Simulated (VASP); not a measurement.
# Ge (Pm-3m) in VASP: single point with LDA

Aim: the single point of Ge with LDA.

Program: VASP 6.6.1. These are calculated values, not measurements. Logs are shortened: lines on timing, memory, paths and dates and some standing lists are left out, and cuts for length are marked.

## (1) The cell of the first run

Symmetry: Pm-3m, No. 221, cubic system. Conventional cell: a = 2.644 Å, b = 2.644 Å, c = 2.644 Å, α = 90.00°, β = 90.00°, γ = 90.00°. Ge (site symmetry m-3m) has 6 Ge at 2.64 Å within 3.5 Å.

This isn't the form of Ge at room conditions, which is diamond.

## (2) Single point, LDA

Input file INCAR:

```
ALGO = Normal
EDIFF = 1E-6
ENCUT = 500
GGA_COMPAT = False
ISIF = 2
ISMEAR = -1
LASPH = True
LCHARG = True
LELF = True
LREAL = False
LVHAR = True
LWAVE = False
NBANDS = 13
NELM = 120
PREC = Accurate
SIGMA = 0.08
```

Input file KPOINTS:

```
k-points
0
Gamma
  15 15 15
```

Input file POSCAR:

```
Ge
1.0
    2.6435123504      0.0000000000      0.0000000000
    0.0000000000      2.6435123504      0.0000000000
    0.0000000000      0.0000000000      2.6435123504
Ge
1
Direct
    0.0000000000      0.0000000000      0.0000000000
```

Potentials or basis: VASP PAW LDA potentials, release 64 (Ge_d).

Started as:

```sh
$ cat potpaw_LDA.64/Ge_d/POTCAR > POTCAR
$ mpirun -np 1 vasp_std > vasp.out
```

OUTCAR:

```text
EDIFF = 1E-6
   ENCUT = 500
   ISIF = 2
   ISMEAR = -1
   LASPH = True
   LREAL = False
   NELM = 120
   PREC = Accurate

 ion  position               nearest neighbor table
   1  0.000  0.000  0.000-

  LATTYP: Found a simple cubic cell.
 ALAT       =     2.6435123504

  Lattice vectors:

 A1 = (   2.6435123504,   0.0000000000,   0.0000000000)
 A2 = (   0.0000000000,   2.6435123504,   0.0000000000)
 A3 = (   0.0000000000,   0.0000000000,   2.6435123504)

Analysis of symmetry for initial positions (statically):
=====================================================================
 Subroutine PRICEL returns:
 Original cell was already a primitive cell.

 Routine SETGRP: Setting up the symmetry group for a
 simple cubic supercell.

 Subroutine GETGRP returns: Found 48 space group operations
 (whereof 48 operations were pure point group operations)
 out of a pool of 48 trial point group operations.

The static configuration has the point symmetry O_h .

Analysis of symmetry for dynamics (positions and initial velocities):
=====================================================================
 Subroutine PRICEL returns:
 Original cell was already a primitive cell.

 Routine SETGRP: Setting up the symmetry group for a
 simple cubic supercell.

 Subroutine GETGRP returns: Found 48 space group operations
 (whereof 48 operations were pure point group operations)
 out of a pool of 48 trial point group operations.

The dynamic configuration has the point symmetry O_h .

 Subroutine INISYM returns: Found 48 space group operations
 (whereof 48 operations are pure point group operations),
 and found     1 'primitive' translations

----------------------------------------------------------------------------------------

                                     Primitive cell

  volume of cell :      18.4733

  direct lattice vectors                    reciprocal lattice vectors
     2.643512350  0.000000000  0.000000000     0.378284595  0.000000000  0.000000000
     0.000000000  2.643512350  0.000000000     0.000000000  0.378284595  0.000000000
     0.000000000  0.000000000  2.643512350     0.000000000  0.000000000  0.378284595

  length of vectors
     2.643512350  2.643512350  2.643512350     0.378284595  0.378284595  0.378284595

  position of ions in fractional coordinates (direct lattice)
     0.000000000  0.000000000  0.000000000

  ion indices of the primitive-cell ions
   primitive index   ion index
                 1           1

----------------------------------------------------------------------------------------

 KPOINTS: k-points

Automatic generation of k-mesh.
 Grid dimensions read from file:
 generate k-points for:   15   15   15

 Generating k-lattice:

  Cartesian coordinates                     Fractional coordinates (reciprocal lattice)
     0.025218973  0.000000000  0.000000000     0.066666667  0.000000000  0.000000000
     0.000000000  0.025218973  0.000000000     0.000000000  0.066666667  0.000000000
     0.000000000  0.000000000  0.025218973     0.000000000  0.000000000  0.066666667

  Length of vectors
     0.025218973  0.025218973  0.025218973

  Shift w.r.t. Gamma in fractional coordinates (k-lattice)
     0.000000000  0.000000000  0.000000000

 Subroutine IBZKPT returns following result:
 ===========================================

 Found    120 irreducible k-points:

 Following reciprocal coordinates:
            Coordinates               Weight
  0.000000  0.000000  0.000000      1.000000
  0.066667  0.000000  0.000000      6.000000
  0.133333  0.000000  0.000000      6.000000
  0.200000  0.000000  0.000000      6.000000
  0.266667  0.000000  0.000000      6.000000
  0.333333  0.000000  0.000000      6.000000
[... 16 lines left out ...]
  0.266667  0.200000  0.000000     24.000000
  0.333333  0.200000  0.000000     24.000000
 [... further k-points ...]
   k-points           NKPTS =    120   k-points in BZ     NKDIM =    120   number of bands    NBANDS=     13
   number of dos      NEDOS =    301   number of ions     NIONS =      1
   total plane-waves  NPLWV =   8000
   dimension x,y,z NGX =    20 NGY =   20 NGZ =   20
   dimension x,y,z NGXF=    40 NGYF=   40 NGZF=   40
   ions per type =               1
   NGX,Y,Z   is equivalent  to a cutoff of  12.58, 12.58, 12.58 a.u.
   NGXF,Y,Z  is equivalent  to a cutoff of  25.16, 25.16, 25.16 a.u.
 SYSTEM =  unknown system
   PREC   = accura    normal or accurate (medium, high low for compatibility)
   ISTART =      0    job   : 0-new  1-cont  2-samecut
   ICHARG =      2    charge: 1-file 2-atom 10-const
   ISPIN  =      1    spin polarized calculation?
   LNONCOLLINEAR =      F non collinear calculations
   LSORBIT =      F    spin-orbit coupling
   LASPH  =      T    aspherical Exc in radial PAW
   ENCUT  =  500.0 eV  36.75 Ry    6.06 a.u.   4.82  4.82  4.82*2*pi/ulx,y,z
   NELM   =    120;   NELMIN=  2; NELMDL= -5     # of ELM steps
   EDIFF  = 0.1E-05   stopping-criterion for ELM
   LREAL  =      F    real-space projection
[... 7 lines left out ...]
   TEBEG  =    0.0;   TEEND  =   0.0 temperature during run
   PSTRESS=    0.0 pullay stress
   NELECT =      14.0000    total number of electrons
   NUPDOWN=      -1.0000    fix difference up-down
   EMIN   =  10.00;   EMAX   =-10.00  energy-range for DOS
   EFERMI =   0.00;   METHOD = LEGACY
   ISMEAR =    -1;   SIGMA  =   0.08  broadening in eV -4-tet -1-fermi 0-gaus
   EFERMI_NEDOS =   21; number of points for ismear=-14 and -15
   IALGO  =     38    algorithm
   IMIX   =      4    mixing-type and parameters
     AMIX     =   0.40;   BMIX     =  1.00
     AMIX_MAG =   1.60;   BMIX_MAG =  1.00
  volume/ion in A,a.u.               =      18.47       124.66
  Fermi-wavevector in a.u.,A,eV,Ry     =   1.492575  2.820558 30.310789  2.227780
  Thomas-Fermi vector in A             =   2.605085
   LORBIT       =      0    0 simple, 1 ext, 2 COOP (PROOUT), +10 PAW based schemes
   GGA     = CA    functional components
   LHFCALC =     F    Hartree Fock is set to
   AEXX    =    0.0000 exact exchange contribution
   IVDW    =     0    specifies the selected vdW correction
   LEPSILON=     F    determine dielectric tensor
   LRPA    =     F    only Hartree local field effects (RPA)
 non-spin polarized calculation
  energy-cutoff  :      500.00
  volume of cell :       18.47
 maximum number of plane-waves:       487
 NGX is ok and might be reduce to    20

 number of electron      14.0000007 magnetization

 Free energy of the ion-electron system (eV)
  ---------------------------------------------------
  ext. energy  EPLUGINS =         0.00000000
  ---------------------------------------------------
  free energy    TOTEN  =        -5.00045409 eV

  energy without entropy =       -4.98900164  energy(sigma->0) =       -4.99472786

 E-fermi :   6.4016     XC(G=0): -11.5773

 val. band max:        6.3809801776   @ k =   0.4000   0.3333   0.0000
 cond. band min:       6.4090734131   @ k =   0.3333   0.3333   0.1333
 fundamental gap:      0.0280932356
 Fermi energy:         6.4016456465

 k-point     1 :       0.0000    0.0000    0.0000
  band No.  band energies     occupation
      1     -18.3877      2.00000
      2     -18.3877      2.00000
      3     -18.0848      2.00000
      4     -18.0848      2.00000
      5     -18.0848      2.00000
      6      -6.9113      2.00000
      7      13.3688      0.00000
      8      13.3688      0.00000
      9      13.3688      0.00000
     10      16.8597      0.00000
     11      16.8597      0.00000
     12      19.6274      0.00000
     13      36.1040      0.00000

 k-point     2 :       0.0667    0.0000    0.0000
  band No.  band energies     occupation
      1     -18.3870      2.00000
      2     -18.3776      2.00000
      3     -18.0883      2.00000
      4     -18.0883      2.00000
      5     -18.0845      2.00000
      6      -6.8191      2.00000
      7      12.0008      0.00000
      8      13.4587      0.00000
      9      13.4587      0.00000
     10      16.9408      0.00000
     11      17.8976      0.00000
     12      20.1899      0.00000
     13      34.0269      0.00000

 k-point     3 :       0.1333    0.0000    0.0000
  band No.  band energies     occupation
      1     -18.3848      2.00000
      2     -18.3491      2.00000
      3     -18.0980      2.00000
      4     -18.0980      2.00000
      5     -18.0837      2.00000
      6      -6.5428      2.00000
      7       9.7423      0.00000
      8      13.7246      0.00000
      9      13.7246      0.00000
     10      17.1835      0.00000
     11      18.7931      0.00000
     12      22.2368      0.00000
     13      31.5965      0.00000
[... 305 lines left out ...]
 k-point    23 :       0.2667    0.2000    0.0000
  band No.  band energies     occupation
      1     -18.3302      2.00000
      2     -18.2171      2.00000
      3     -18.1637      2.00000
      4     -18.1258      2.00000
      5     -18.1080      2.00000
      6      -4.6259      2.00000
      7       6.0789      1.96523
      8       8.9720      0.00000
      9      15.5051      0.00000
     10      19.2031      0.00000
     11      20.6706      0.00000
     12      26.4974      0.00000
     13      28.0721      0.00000

 k-point    24 :       0.3333    0.2000    0.0000
  band No.  band energies     occupation
      1     -18.3239      2.00000
      2     -18.1821      2.00000
      3     -18.1729      2.00000
      4     -18.1412      2.00000
      5     -18.1065      2.00000
      6      -3.8352      2.00000
      7       4.1830      2.00000
      8       9.6450      0.00000
      9      16.1556      0.00000
     10      18.0272      0.00000
     11      20.8587      0.00000
     12      26.3543      0.00000
     13      26.4555      0.00000

 [... further k-points ...]

------------------------ aborting loop because EDIFF is reached ----------------------------------------

  FORCE on cell =-STRESS in cart. coord.  units (eV):
  Direction    XX          YY          ZZ          XY          YZ          ZX
  --------------------------------------------------------------------------------------
  -------------------------------------------------------------------------------------
  Total       -0.0003188     -0.0003188     -0.0003188      0.0000000     -0.0000000      0.0000000
  in kB       -0.0276476     -0.0276476     -0.0276476      0.0000000     -0.0000000      0.0000000
  external PRESSURE =      -0.0276476 kB  Pullay stress =       0.0000000 kB

 VOLUME and BASIS-vectors are now :
 -----------------------------------------------------------------------------
  energy-cutoff  :      500.00
  volume of cell :       18.47
      direct lattice vectors                 reciprocal lattice vectors
     2.643512350  0.000000000  0.000000000     0.378284595  0.000000000  0.000000000
     0.000000000  2.643512350  0.000000000     0.000000000  0.378284595  0.000000000
     0.000000000  0.000000000  2.643512350     0.000000000  0.000000000  0.378284595

 POSITION                                       TOTAL-FORCE (eV/Angst)
 -----------------------------------------------------------------------------------
      0.00000      0.00000      0.00000         0.000000      0.000000      0.000000
 -----------------------------------------------------------------------------------
    total drift:                                0.000000      0.000000      0.000000

  FREE ENERGIE OF THE ION-ELECTRON SYSTEM (eV)
  ---------------------------------------------------
  free  energy   TOTEN  =        -5.0004540877 eV

  energy  without entropy=       -4.9890016355  energy(sigma->0) =       -4.99472786
```

Wall time 15 s (1 thread of Intel Xeon 8481C, shared host); peak memory 0.13 GiB.

Results:

- Free energy: -5.0005 eV
- Pressure: 0.0 GPa
- Band gap on the k mesh: zero (bands 7 and 8 overlap by 9.41 eV)

Levels at points of the mesh, in eV from the Fermi level:
| k point | band 3 | band 4 | band 5 | band 6 | band 7 | band 8 | band 9 | band 10 | band 11 | band 12 |
| --- | --- | --- | --- | --- | --- | --- | --- | --- | --- | --- |
| (0.00, 0.00, 0.00) | -24.49 | -24.49 | -24.49 | -13.31 | 6.97 | 6.97 | 6.97 | 10.46 | 10.46 | 13.23 |

The gap in the log of VASP goes by the Fermi energy; the results here count the filled bands.